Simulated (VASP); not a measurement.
# B (P6_3/mmc) in VASP: notebook, part 2 of 2

VASP 6.6.1.

## Step 4: Relaxation of shape and atoms at fixed volume, PBEsol

This run uses another cell than the first one, of 4.44 Å³/atom.

Contents of INCAR:

```
PREC     = Accurate       # precision mode
ENCUT    = 500            # plane-wave cutoff, eV
EDIFF    = 1E-7           # SCF threshold, eV
ISMEAR   = -1             # smearing method
SIGMA    = 0.08           # smearing width, eV
LREAL    = False          # projectors in reciprocal space
LASPH    = True           # aspherical terms in the spheres
NELM     = 120            # most SCF steps
ALGO     = Normal         # electronic algorithm
ISIF     = 4              # what is computed and relaxed
LWAVE    = False          # write WAVECAR
LCHARG   = False          # write CHGCAR
GGA      = PS             # functional
IBRION   = 2              # ionic algorithm
NSW      = 50             # ionic steps
EDIFFG   = -0.005         # ionic threshold
GGA_COMPAT= False        
NELMIN   = 4
```

Contents of KPOINTS:

```
regular mesh
0
Gamma
  21 21 11
```

Contents of POSCAR:

```
B
1.0
    1.3549212966      0.0000000000      0.0000000000
   -0.6774606483      1.1733962630      0.0000000000
    0.0000000000      0.0000000000      5.5893628329
B
2
Direct
    0.3333333333      0.6666666667      0.2500000000
    0.6666666667      0.3333333333      0.7500000000
```

Potentials or basis: VASP PAW PBE potentials, release 64 (B).

On the command line:

```bash
> cat potpaw_PBE.64/B/POTCAR > POTCAR
> mpirun -np 1 vasp_std > vasp.out
```

OUTCAR:

```text
PREC = Accurate
   ENCUT = 500
   EDIFF = 1E-7
   ISMEAR = -1
   LREAL = False
   LASPH = True
   NELM = 120
   ISIF = 4
   GGA = PS
   IBRION = 2
   NSW = 50
   EDIFFG = -0.005
   NELMIN = 4

 ion  position               nearest neighbor table
   1  0.333  0.667  0.250-
   2  0.667  0.333  0.750-

  LATTYP: Found a hexagonal cell.
 ALAT       =     1.3549212966
 C/A-ratio  =     4.1252306292

  Lattice vectors:

 A1 = (   1.3549212966,   0.0000000000,   0.0000000000)
 A2 = (  -0.6774606483,   1.1733962630,   0.0000000000)
 A3 = (   0.0000000000,   0.0000000000,   5.5893628329)

Analysis of symmetry for initial positions (statically):
=====================================================================
 Subroutine PRICEL returns:
 Original cell was already a primitive cell.

 Routine SETGRP: Setting up the symmetry group for a
 hexagonal supercell.

 Subroutine GETGRP returns: Found 24 space group operations
 (whereof 12 operations were pure point group operations)
 out of a pool of 24 trial point group operations.

The static configuration has the point symmetry D_3d.
 The point group associated with its full space group is D_6h.

Analysis of symmetry for dynamics (positions and initial velocities):
=====================================================================
 Subroutine PRICEL returns:
 Original cell was already a primitive cell.

 Routine SETGRP: Setting up the symmetry group for a
 hexagonal supercell.

 Subroutine GETGRP returns: Found 24 space group operations
 (whereof 12 operations were pure point group operations)
 out of a pool of 24 trial point group operations.

The dynamic configuration has the point symmetry D_3d.
 The point group associated with its full space group is D_6h.

 Subroutine INISYM returns: Found 24 space group operations
[... 125 lines left out ...]
   IVDW    =     0    specifies the selected vdW correction
   LEPSILON=     F    determine dielectric tensor
   LRPA    =     F    only Hartree local field effects (RPA)
 conjugate gradient relaxation of ions
 non-spin polarized calculation
  energy-cutoff  :      500.00
  volume of cell :        8.89
 maximum number of plane-waves:       248
 NGX is ok and might be reduce to    10

--------------------------------------- Ionic step        1  -------------------------------------------

 number of electron       6.0000000 magnetization

 Free energy of the ion-electron system (eV)
  ---------------------------------------------------
  ext. energy  EPLUGINS =         0.00000000
  ---------------------------------------------------
  free energy    TOTEN  =        -5.43395212 eV

  energy without entropy =       -5.43059905  energy(sigma->0) =       -5.43227559

------------------------ aborting loop because EDIFF is reached ----------------------------------------

  FORCE on cell =-STRESS in cart. coord.  units (eV):
  Direction    XX          YY          ZZ          XY          YZ          ZX
  --------------------------------------------------------------------------------------
  -------------------------------------------------------------------------------------
  Total       35.0404788     35.0404788      1.4835334     -0.0000000      0.0000000      0.0000000
  in kB     6317.7078924   6317.7078925    267.4772454     -0.0000000      0.0000000      0.0000000
  external PRESSURE =    4300.9643434 kB  Pullay stress =       0.0000000 kB
[... 239 lines left out ...]
--------------------------------------- Ionic step        8  -------------------------------------------

 number of electron       6.0000000 magnetization

 Free energy of the ion-electron system (eV)
  ---------------------------------------------------
  ext. energy  EPLUGINS =         0.00000000
  ---------------------------------------------------
  free energy    TOTEN  =       -10.30654680 eV

  energy without entropy =      -10.29817195  energy(sigma->0) =      -10.30235937

 E-fermi :  14.0383     XC(G=0): -14.2400

 val. band max:       14.0220078828   @ k =   0.2857   0.0000   0.3636
 cond. band min:      14.0660156053   @ k =   0.3333   0.1429   0.4545
 fundamental gap:      0.0440077225
 Fermi energy:        14.0382730799

 k-point     1 :       0.0000    0.0000    0.0000
  band No.  band energies     occupation
      1      -8.4612      2.00000
      2      -0.1067      2.00000
      3       4.0920      2.00000
      4      27.3813      0.00000
      5      35.7985      0.00000
      6      35.7985      0.00000
      7      37.9062      0.00000
[... 221 lines left out ...]
 k-point    24 :       0.1905    0.0952    0.0000
  band No.  band energies     occupation
      1      -5.3543      2.00000
      2       3.9288      2.00000
      3       5.7880      2.00000
      4      23.5806      0.00000
      5      27.1526      0.00000
      6      28.5843      0.00000
      7      30.6210      0.00000

 [... further k-points ...]

------------------------ aborting loop because EDIFF is reached ----------------------------------------

  FORCE on cell =-STRESS in cart. coord.  units (eV):
  Direction    XX          YY          ZZ          XY          YZ          ZX
  --------------------------------------------------------------------------------------
  -------------------------------------------------------------------------------------
  Total        7.5108119      7.5108119      7.5173605      0.0000000      0.0000000      0.0000000
  in kB     1354.1800026   1354.1800028   1355.3607016      0.0000000      0.0000000      0.0000000
  external PRESSURE =    1354.5735690 kB  Pullay stress =       0.0000000 kB
[... 17 lines left out ...]
  FREE ENERGIE OF THE ION-ELECTRON SYSTEM (eV)
  ---------------------------------------------------
  free  energy   TOTEN  =       -10.3065467956 eV

  energy  without entropy=      -10.2981719454  energy(sigma->0) =      -10.30235937

 reached required accuracy - stopping structural energy minimisation
```

OSZICAR:

```text
N       E                     dE             d eps       ncg     rms          rms(c)
DAV:   1     0.114456882190E+02    0.11446E+02   -0.39070E+03  4298   0.784E+02
DAV:   2    -0.975763229155E+01   -0.21203E+02   -0.20088E+02  5509   0.157E+02
[... 59 lines left out ...]
   7 F= -.10306525E+02 E0= -.10302372E+02  d E =-.127716E-04
       N       E                     dE             d eps       ncg     rms          rms(c)
DAV:   1    -0.103065811646E+02   -0.56099E-04   -0.33158E-03  4522   0.461E-01    0.366E-02
DAV:   2    -0.103065574079E+02    0.23757E-04   -0.25853E-05  4697   0.546E-02    0.201E-02
DAV:   3    -0.103065467749E+02    0.10633E-04   -0.17697E-05  4942   0.318E-02    0.879E-04
DAV:   4    -0.103065467956E+02   -0.20670E-07   -0.13163E-07  4515   0.442E-03
   8 F= -.10306547E+02 E0= -.10302359E+02  d E =-.344999E-04
```

Run time: 51 s. Hardware: 1 thread of Intel Xeon (Emerald Rapids), shared host; peak memory 0.12 GiB.

Results:

- Free energy: -10.3065 eV
- Energy gained by relaxing: 2436.3 meV/atom
- Ionic steps: 8
- Pressure after relaxing: 135.5 GPa
- Band gap on the k mesh: zero (bands 3 and 4 overlap by 7.65 eV)

Stress tensor (GPa, compression positive):
```
135.42   0.00   0.00
  0.00 135.42   0.00
  0.00   0.00 135.54
```

Step by step:
| step | energy change (eV) | largest force (eV/Å) | pressure (GPa) | volume (Å³) |
| --- | --- | --- | --- | --- |
| 1 | 0.0000 | 0.0000 | 430.10 | 8.89 |
| 2 | -4.5747 | 0.0000 | 124.90 | 8.89 |
| 3 | -4.7964 | 0.0000 | 158.46 | 8.89 |
| 4 | -4.8575 | 0.0000 | 129.94 | 8.89 |
| 5 | -4.8718 | 0.0000 | 137.60 | 8.89 |
| 6 | -4.8726 | 0.0000 | 135.08 | 8.89 |
| 7 | -4.8726 | 0.0000 | 135.17 | 8.89 |
| 8 | -4.8726 | 0.0000 | 135.46 | 8.89 |

Final structure:
```
B
1.0
     1.73760    0.00000    0.00000
    -0.86880    1.50480    0.00000
     0.00000    0.00000    3.39854
B
2
Direct
  0.33333 0.66667 0.25000
  0.66667 0.33333 0.75000
```

Caveat: a cell axis changed by over 15 % at a fixed basis, so the end point is rough; the PAW data sets were made with another functional, which shifts forces and pressure a little.

## Step 5: Overview

| task | cell | gap on the mesh (eV) | pressure (GPa) |
| --- | --- | --- | --- |
| single point | a = 1.707, b = 1.707, c = 7.042 Å, angles 90.0, 90.0, 120.0°, 2 atoms | none | 0.2 |
| relaxation of shape and atoms at fixed volume | relaxed from a = 1.440, b = 1.440, c = 5.940 Å, angles 90.0, 90.0, 120.0°, 2 atoms | none | 94.4 |
| relaxation of shape and atoms at fixed volume | relaxed from a = 1.355, b = 1.355, c = 5.589 Å, angles 90.0, 90.0, 120.0°, 2 atoms | none | 135.5 |

Alike in all rows: level PBEsol; potentials or basis VASP PAW PBE potentials, release 64 (B); no spin polarisation; k mesh 21 × 21 × 11; cutoff (eV) 500; smearing fermi-dirac 0.08 eV.

Caveats: the PAW data sets were made with another functional, which shifts forces and pressure a little; a cell axis changed by over 15 % at a fixed basis, so the end point is rough (at least some runs); this functional lacks dispersion, which binds layers or chains, so the pressure and a relaxed spacing across them are unreliable (at least some runs).

Total energies depend on the potentials used, so only differences within one code and one set of settings carry meaning.

The gap in the log of VASP goes by the Fermi energy; the results here count the filled bands.